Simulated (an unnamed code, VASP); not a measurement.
Al16Cu: VASP beside the unnamed code

The input INCAR:

```
SYSTEM = Al16Cu
ALGO = Normal
DIPOL = 0.5 0.5 0.303
EDIFF = 1E-6
ENCUT = 520
GGA = PE
IDIPOL = 3
ISIF = 2
ISMEAR = 0
IVDW = 12
LASPH = .TRUE.
LCHARG = .FALSE.
LDIPOL = .TRUE.
LREAL = Auto
LWAVE = .FALSE.
NBANDS = 44
NELM = 100
PREC = Accurate
SIGMA = 0.1
```

KPOINTS

```
k-points
0
G
  5 4 1
  0 0 0
```

The input POSCAR:

```
Al16Cu
1.0
    5.6324246412      0.0000000000      0.0000000000
    0.0000000000      7.9654513166      0.0000000000
    0.0000000000      0.0000000000     21.2293510975
Al Cu
16 1
Direct
    0.2500000000      0.2500000000      0.1884183827
    0.2500000000      0.7500000000      0.1884183827
    0.7500000000      0.2500000000      0.1884183827
    0.7500000000      0.7500000000      0.1884183827
    0.0000000000      0.0000000000      0.2547466541
    0.0000000000      0.5000000000      0.2547466541
    0.5000000000      0.0000000000      0.2547466541
    0.5000000000      0.5000000000      0.2547466541
    0.2500000000      0.2500000000      0.3240951258
    0.2500000000      0.7500000000      0.3240951258
    0.7500000000      0.2500000000      0.3240951258
    0.7500000000      0.7500000000      0.3240951258
    0.0000000000      0.0000000000      0.3876402562
    0.0000000000      0.5000000000      0.3876402562
    0.5000000000      0.0000000000      0.3876402562
    0.5000000000      0.5000000000      0.3876402562
    0.1666666667      0.2500000000      0.5289540432
```

Input for the unnamed code:

```yaml
crystal:
  lattice:
    - [5.6324246412, 0.0, 0.0]
    - [0.0, 7.9654513166, 0.0]
    - [0.0, 0.0, 21.2293510975]
  atoms:
    - { symbol: Al, position: [0.25, 0.25, 0.1884183827] }
    - { symbol: Al, position: [0.25, 0.75, 0.1884183827] }
    - { symbol: Al, position: [0.75, 0.25, 0.1884183827] }
    - { symbol: Al, position: [0.75, 0.75, 0.1884183827] }
    - { symbol: Al, position: [0.0, 0.0, 0.2547466541] }
    - { symbol: Al, position: [0.0, 0.5, 0.2547466541] }
    - { symbol: Al, position: [0.5, 0.0, 0.2547466541] }
    - { symbol: Al, position: [0.5, 0.5, 0.2547466541] }
    - { symbol: Al, position: [0.25, 0.25, 0.3240951258] }
    - { symbol: Al, position: [0.25, 0.75, 0.3240951258] }
    - { symbol: Al, position: [0.75, 0.25, 0.3240951258] }
    - { symbol: Al, position: [0.75, 0.75, 0.3240951258] }
    - { symbol: Al, position: [0.0, 0.0, 0.3876402562] }
    - { symbol: Al, position: [0.0, 0.5, 0.3876402562] }
    - { symbol: Al, position: [0.5, 0.0, 0.3876402562] }
    - { symbol: Al, position: [0.5, 0.5, 0.3876402562] }
    - { symbol: Cu, position: [0.1666666667, 0.25, 0.5289540432] }
basis:
  ecutwfc: 420
kpoints:
  mp_grid: { grid: [5, 4, 1] }
hamiltonian:
  xc: pbe
  dispersion: d3bj
scf:
  occupations: { method: gaussian, width: 0.1 }
output:
  forces: true
  eigenvalues: true
efield:
  axis: 3
  dipole_correction: true
  ramp_width: 0.04
```

Alike in both runs: task single point; functional PBE; dispersion D3(BJ); k mesh 5 × 4 × 1; occupations gaussian, width 0.1 eV; no spin polarisation.

|  | VASP | unnamed code |
| --- | --- | --- |
| version | VASP 6.6.1 | unnamed code |
| potentials or method | VASP PAW PBE potentials, release 64 (Al, Cu) | scalar-relativistic, plane waves, PAW |
| plane-wave cutoff (eV) | 520 | 420 |
| valence electrons in the cell | 59 | 67 |

VASP gave:

| Property | Result |
| --- | --- |
| gap on the k mesh at the Fermi level (eV) | none |
| rms of the force components (eV/Å) | 0.174 |

Question: What did the unnamed code give for the same quantities?

Answer: gap on the k mesh at the Fermi level (eV): none; rms of the force components (eV/Å): 0.175.

Atom by atom the forces differ by 0.002 eV/Å (rms over components). A gap of «none» marks a metal or a gap that the smearing closes. VASP's potentials hold 59 valence electrons a cell and the unnamed code's 67, so a difference there can come from the potentials and not from the codes.

Run times:

- unnamed code: 31 s of wall time on 1 thread of an Intel Xeon Platinum 8488C (Sapphire Rapids), started by `dft run input.yaml --threads 1 --pin off --max-ram 3072MiB --backend cpu --events-out ev --progress --plain --runs-dir out`.

Each time is that of a single run on a host shared with other jobs, which can slow it. A run may also have computed things that aren't shown. The unnamed code was a development build.
